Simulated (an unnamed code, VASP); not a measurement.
## One calculation of Pd, two programs

File POSCAR:

```
Pd
1.0
    0.0000000000      1.9201927211      1.9201927211
    1.9201927211      0.0000000000      1.9201927211
    1.9201927211      1.9201927211      0.0000000000
Pd
1
Direct
    0.0000000000      0.0000000000      0.0000000000
```

The input INCAR.step1:

```
SYSTEM = Pd
ALGO     = Normal         ! electronic algorithm
EDIFF    = 1E-5           ! SCF threshold, eV
ENCUT    = 520            ! plane-wave cutoff, eV
GGA      = PE             ! functional
ISIF     = 2              ! what is computed and relaxed
ISMEAR   = -1             ! smearing method
LASPH    = .True.         ! aspherical terms in the spheres
LCHARG   = .False.        ! write CHGCAR
LREAL    = .False.        ! projectors in reciprocal space
LWAVE    = .True.         ! write WAVECAR
NBANDS   = 11             ! bands
NELM     = 80             ! most SCF steps
PREC     = Accurate       ! precision mode
SIGMA    = 0.05           ! smearing width, eV
```

INCAR.step2

```
SYSTEM = Pd
AEXX     = 0.5            ! exact-exchange fraction
AGGAC    = 1.0          
AGGAX    = 0.5          
ALDAC    = 0.0          
ALDAX    = 0.5          
ALGO     = Normal         ! electronic algorithm
EDIFF    = 1E-7           ! SCF threshold, eV
ENCUT    = 520            ! plane-wave cutoff, eV
GGA      = B5             ! functional
ISIF     = 2              ! what is computed and relaxed
ISMEAR   = -1             ! smearing method
ISTART   = 1            
LASPH    = .True.         ! aspherical terms in the spheres
LCHARG   = .False.        ! write CHGCAR
LHFCALC  = .True.         ! exact exchange
LREAL    = .False.        ! projectors in reciprocal space
LWAVE    = .False.        ! write WAVECAR
NBANDS   = 11             ! bands
NELM     = 80             ! most SCF steps
PREC     = Accurate       ! precision mode
PRECFOCK = Normal       
SIGMA    = 0.05           ! smearing width, eV
```

The input KPOINTS:

```
k-points
0
Gamma
  6 6 6
  0 0 0
```

File input.yaml:

```yaml
crystal:
  lattice:
    - [0.0, 1.9201927211, 1.9201927211]
    - [1.9201927211, 0.0, 1.9201927211]
    - [1.9201927211, 1.9201927211, 0.0]
  atoms:
    - { symbol: Pd, position: [0.0, 0.0, 0.0] }
hamiltonian:
  xc: { name: BHLYP }
  pseudopotentials: { kind: paw }
kpoints:
  mp_grid: { grid: [6, 6, 6] }
scf:
  occupations: { method: fermi_dirac, width: 0.05 }
output:
  forces: true
  stress: true
  eigenvalues: true
  write_density: true
  write_potential: true
  elf: true
  volumetric_format: npy
```

Alike in both runs: task single point; functional BHLYP; k mesh 6 × 6 × 6; occupations fermi-dirac, width 0.05 eV; no spin polarisation.

|  | VASP | unnamed code |
| --- | --- | --- |
| version | VASP 6.6.1 | unnamed code |
| potentials or method | VASP PAW PBE potentials, release 64 (Pd) | unnamed-code PAW |
| plane-wave cutoff (eV) | 520 | 420 |
| valence electrons in the cell | 10 | 18 |

The unnamed code gave:

- gap on the k mesh at the Fermi level (eV): none
- pressure (GPa): 15.7

Task: Estimate VASP's values.

Result: gap on the k mesh at the Fermi level (eV): none; pressure (GPa): 16.6.

VASP's potentials were made for PBE, not for BHLYP. A gap of «none» marks a metal or a gap that the smearing closes. VASP's potentials hold 10 valence electrons a cell and the unnamed code's 18, so a difference there can come from the potentials and not from the codes.

The k mesh is coarse, so the values compare programs but aren't converged.

Cost of the runs:

|  | VASP | unnamed code |
| --- | --- | --- |
| wall time | not given | 8.8 s |
| run on | 1 core | 2 threads |
| processor | Intel Xeon Platinum 8259CL (Skylake/Cascade Lake) | Intel Xeon Platinum 8259CL (Skylake/Cascade Lake) |
| launch command | `mpirun -np 1 vasp_std > vasp.out` | `dft run input.yaml --threads 2 --pin off --max-ram 5632MiB --backend cpu --events-out ev --progress --plain --runs-dir out` |

Each time is that of a single run on a host shared with other jobs, which can slow it. A time includes anything else that the run computed. The unnamed code was a development build.
